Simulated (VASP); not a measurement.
# CSO in VASP: further runs, part 2 of 2

VASP 6.6.1. Earlier steps stand in the parts before.

### Step 4. Single point, r2SCAN+D3(BJ)

Contents of POSCAR:

```
CSO
1.0
   10.2566880000      0.0000000000      0.0000000000
    0.0000000000     10.2566880000      0.0000000000
    0.0000000000      0.0000000000     10.2566880000
O C S
10 10 10
Direct
    0.4900022307      0.2964699716      0.0367370052
    0.1240263914      0.0630807918      0.3477828320
    0.9400890424      0.5334080553      0.6091050054
    0.0355182882      0.7940672467      0.7146458974
    0.7639210630      0.9368521300      0.8309992465
    0.7292900008      0.2689659664      0.5108764155
    0.6317633918      0.5716757690      0.5364304735
    0.7305379670      0.9495267868      0.3163691827
    0.1572437418      0.3429859619     -0.1277117916
    0.3060442123      0.1185567895      0.9977684804
    0.4958325729      0.3038992704      0.1474647567
    0.1827295517     -0.0305556726      0.3245297117
    0.9102938492      0.5283869413      0.7181265531
    0.1228856723      0.7523578761      0.7719840947
    0.6682664033      0.9430432124      0.8860072569
    0.6601741225      0.2446501249      0.6037329009
    0.5923452093      0.6797223431      0.5396576361
    0.7918540566      0.8518344323      0.3305940475
    0.1652677745      0.3835156144     -0.0216054149
    0.2032234967      0.0835064886      0.9704789694
    0.5251110300      0.3086961405      0.2957289917
    0.2399507521     -0.1687581800      0.3014325872
    0.8708854164      0.5344805263      0.8630173795
    0.2375035684      0.6938399608      0.8471740585
    0.5295861588      0.9630399209      0.9373103676
    0.5807235240      0.2163758905      0.7312594475
    0.5383999201      0.8208790206      0.5486468926
    0.8671415178      0.7233134127      0.3677502913
    0.1675102138      0.4299633566      0.1250403639
    0.0621545669      0.0405101530      0.9421559864
```

Contents of INCAR.step1:

```
SYSTEM = CSO
PREC     = Accurate       ! precision mode
ENCUT    = 520            ! plane-wave cutoff, eV
ISMEAR   = -1             ! smearing method
SIGMA    = 0.02           ! smearing width, eV
LREAL    = Auto         
LASPH    = .True.         ! aspherical terms in the spheres
NELM     = 100            ! most SCF steps
NBANDS   = 101            ! bands
GGA      = PE             ! functional
ALGO     = Normal         ! electronic algorithm
EDIFF    = 1E-4           ! SCF threshold, eV
LWAVE    = .True.         ! write WAVECAR
LCHARG   = .False.        ! write CHGCAR
```

Contents of INCAR.step2:

```
SYSTEM = CSO
PREC     = Accurate       ! precision mode
ENCUT    = 520            ! plane-wave cutoff, eV
EDIFF    = 1E-7           ! SCF threshold, eV
ISMEAR   = -1             ! smearing method
SIGMA    = 0.02           ! smearing width, eV
LREAL    = Auto         
LASPH    = .True.         ! aspherical terms in the spheres
NELM     = 100            ! most SCF steps
ALGO     = Normal         ! electronic algorithm
ISIF     = 2              ! what is computed and relaxed
LWAVE    = .False.        ! write WAVECAR
LCHARG   = .False.        ! write CHGCAR
METAGGA  = R2SCAN         ! meta-GGA
LMIXTAU  = .True.       
IVDW     = 12             ! dispersion correction
VDW_S6   = 1.0          
VDW_S8   = 0.78981345   
VDW_A1   = 0.49484001   
VDW_A2   = 5.73083694   
NBANDS   = 101            ! bands
ISTART   = 1
```

Contents of KPOINTS:

```
regular mesh
0
Gamma
  1 1 1
  0 0 0
```

Started as:

```sh
cat potpaw_PBE.64/O/POTCAR potpaw_PBE.64/C/POTCAR potpaw_PBE.64/S/POTCAR > POTCAR
cp INCAR.step1 INCAR
mpirun -np 1 vasp_gam > vasp.out
cp INCAR.step2 INCAR
mpirun -np 1 vasp_gam > vasp.out
```

It took 13 min on 1 thread of Intel Xeon Platinum 8259CL at 2.50GHz (Skylake/Cascade Lake), shared host; peak memory 1.1 GiB.

It converged, with:

- Free energy: -254.0101 eV
- Pressure: 0.3 GPa
- Largest force: 4.099 eV/Å
- Dispersion energy per atom: -0.031 eV

Forces in eV/Å, atoms in the order of the input:
```
O   -0.460  0.123 -3.074
O    0.013  1.081 -0.011
O    0.215 -0.316 -0.589
O   -1.023  0.643 -0.729
O    3.807 -0.455 -1.450
O   -2.457 -0.908  3.035
O   -0.442  1.111 -0.002
O    1.364 -1.947 -0.143
O    0.238  0.366  0.139
O    1.825  0.517  0.380
C    0.919 -0.033  2.792
C   -0.461 -1.168  0.158
C   -0.093  0.403 -0.001
C    0.123 -0.129  0.026
C   -2.616  0.351  0.520
C    2.220  0.802 -2.053
C    0.260 -1.040  0.221
C   -0.813  1.099  0.572
C   -0.307  0.104  1.022
C   -1.777 -0.537 -0.046
S   -0.334  0.109  0.186
S    0.459  0.087 -0.210
S   -0.243 -0.211  0.590
S    1.032 -0.398  0.640
S   -0.978 -0.187  1.023
S    0.311  0.259 -0.999
S    0.045 -0.162 -0.007
S   -0.427  0.988 -0.589
S    0.083 -0.273 -1.178
S   -0.482 -0.279 -0.223
```

Stress tensor (GPa, compression positive):
```
 1.12  0.13  0.19
 0.13 -0.42  0.10
 0.19  0.10  0.13
```

Levels at points of the mesh, in eV from the Fermi level:
```csv
k point,band 76,band 77,band 78,band 79,band 80,band 81,band 82,band 83,band 84,band 85
"(0.00, 0.00, 0.00)",-0.73,-0.65,-0.62,-0.60,-0.54,4.69,4.72,4.77,4.80,4.85
```

Caveat: the k points lie up to 0.61 Å⁻¹ apart; the PAW data sets were made with another functional, which shifts forces and pressure a little.

### Step 5. Single point, r2SCAN+D3(BJ)

Contents of POSCAR:

```
CSO
1.0
   10.2566880000      0.0000000000      0.0000000000
    0.0000000000     10.2566880000      0.0000000000
    0.0000000000      0.0000000000     10.2566880000
O C S
10 10 10
Direct
    0.4661446268      0.3130835217      0.0155605786
    0.1308317071      0.0441858034      0.3397587993
    0.9218667858      0.5147958093      0.5782958397
    0.0381507169      0.7996733448      0.7102877654
    0.7931897704      0.9356334130      0.8508107100
    0.6987830770      0.2783647119      0.5209673922
    0.5978928091      0.5821957341      0.5205579033
    0.7257313472      0.9593155217      0.3009548501
    0.1954822063      0.3495475343     -0.1074518402
    0.3182118828      0.0973608635      0.9879797455
    0.4829044229      0.3052447340      0.1273023027
    0.1985728726     -0.0428110907      0.3089983823
    0.9018310784      0.5152540469      0.6902715574
    0.1298859827      0.7669629806      0.7690104252
    0.6871126430      0.9424094796      0.8928125726
    0.6420981120      0.2623458957      0.6147598523
    0.5748444332      0.6907980432      0.5319455949
    0.7920003026      0.8709439148      0.3186603707
    0.1793951420      0.3892972078     -0.0043776315
    0.2098338177      0.0715728118      0.9626889304
    0.5206456509      0.3060734615      0.2753617932
    0.2684492304     -0.1762654767      0.2760150255
    0.8803036614      0.5410810975      0.8417337059
    0.2399800013      0.7069436060      0.8614086731
    0.5313996097      0.9512622398      0.9091531301
    0.5735964670      0.2312637374      0.7461667938
    0.5366644671      0.8327249498      0.5653091914
    0.8734105980      0.7501641856      0.3573960717
    0.1432431210      0.4428037589      0.1278385381
    0.0610528467      0.0331588521      0.9611192229
```

Contents of INCAR.step1:

```
PREC = Accurate ; ENCUT = 520
ISMEAR = -1 ; SIGMA = 0.02
LREAL = Auto ; LASPH = T
NELM = 60 ; NBANDS = 101
GGA = PE ; ALGO = Normal
EDIFF = 1E-4 ; LWAVE = T
LCHARG = F
```

Contents of INCAR.step2:

```
PREC = Accurate ; ENCUT = 520
EDIFF = 1E-6 ; ISMEAR = -1
SIGMA = 0.02 ; LREAL = Auto
LASPH = T ; NELM = 60
ALGO = Normal ; ISIF = 2
LWAVE = F ; LCHARG = T
METAGGA = R2SCAN ; LMIXTAU = T
IVDW = 12 ; VDW_S6 = 1.0
VDW_S8 = 0.78981345 ; VDW_A1 = 0.49484001
VDW_A2 = 5.73083694 ; LELF = T
LVHAR = T ; NBANDS = 101
ISTART = 1
```

Contents of KPOINTS:

```
regular mesh
0
Gamma
  1 1 1
```

Started as:

```sh
cat potpaw_PBE.64/O/POTCAR potpaw_PBE.64/C/POTCAR potpaw_PBE.64/S/POTCAR > POTCAR
cp INCAR.step1 INCAR
mpirun -np 1 vasp_gam > vasp.out
cp INCAR.step2 INCAR
mpirun -np 1 vasp_gam > vasp.out
```

It took 13 min on 1 thread of Intel Xeon Platinum 8259CL at 2.50GHz (Skylake/Cascade Lake), shared host; peak memory 1.1 GiB.

Results (log left out):

| Property | Result |
| --- | --- |
| Free energy | -253.7123 eV |
| Pressure | 0.1 GPa |
| Largest force | 3.599 eV/Å |
| Dispersion energy per atom | -0.031 eV |

Forces in eV/Å, atoms in the order of the input:
```
O   -0.289  0.000 -0.478
O    0.917 -0.245 -0.410
O   -0.108 -0.521  0.191
O    0.542  0.263 -0.201
O   -0.217  0.115  1.001
O    1.678  0.728 -3.099
O    0.691 -2.430 -0.661
O   -1.092  1.751 -0.736
O    0.697 -0.895 -2.341
O   -0.547 -0.005 -0.705
C    0.818  0.392  1.246
C   -0.710 -1.098  0.261
C   -0.019  1.180  1.357
C    0.590 -1.189  1.398
C   -2.142 -0.132 -1.465
C   -1.380 -0.840  3.028
C   -0.704  1.871  0.917
C    0.720 -1.325  0.819
C   -0.449  0.126 -0.072
C   -0.999 -0.373  1.378
S   -0.409 -0.208 -0.700
S   -0.222  1.336  0.088
S    0.069 -0.728 -1.529
S   -1.028  0.956 -1.301
S    2.603 -0.367  0.580
S   -0.225  0.283 -0.082
S    0.015  0.507 -0.197
S    0.400 -0.367 -0.134
S   -0.313  0.859  2.359
S    1.114  0.357 -0.512
```

Stress tensor (GPa, compression positive):
```
-0.81 -0.11 -0.51
-0.11  0.56  0.17
-0.51  0.17  0.51
```

Levels at points of the mesh, in eV from the Fermi level:
```tsv
k point	band 77	band 78	band 79	band 80	band 81	band 82	band 83	band 84
(0.00, 0.00, 0.00)	-0.88	-0.85	-0.69	-0.53	4.10	4.24	4.40	4.45
```

Caveat: the k points lie up to 0.61 Å⁻¹ apart; the PAW data sets were made with another functional, which shifts forces and pressure a little.

### Step 6. Summary

```csv
cell,pressure (GPa),largest force (eV/Å)
"as given, atomic positions A",-0.1,1.17
"as given, atomic positions B",0.0,4.02
"as given, atomic positions C",0.3,4.10
"as given, atomic positions D",0.1,3.60
```

Alike in all rows: task single point; level r2SCAN+D3(BJ); potentials or basis VASP PAW PBE potentials, release 64 (O, C, S); no spin polarisation; k mesh 1 × 1 × 1; cutoff (eV) 520; smearing fermi-dirac 0.02 eV.

Caveats: all runs use coarse meshes; the PAW data sets were made with another functional, which shifts forces and pressure a little.

Absolute energies hang on the potentials; compare differences alone.
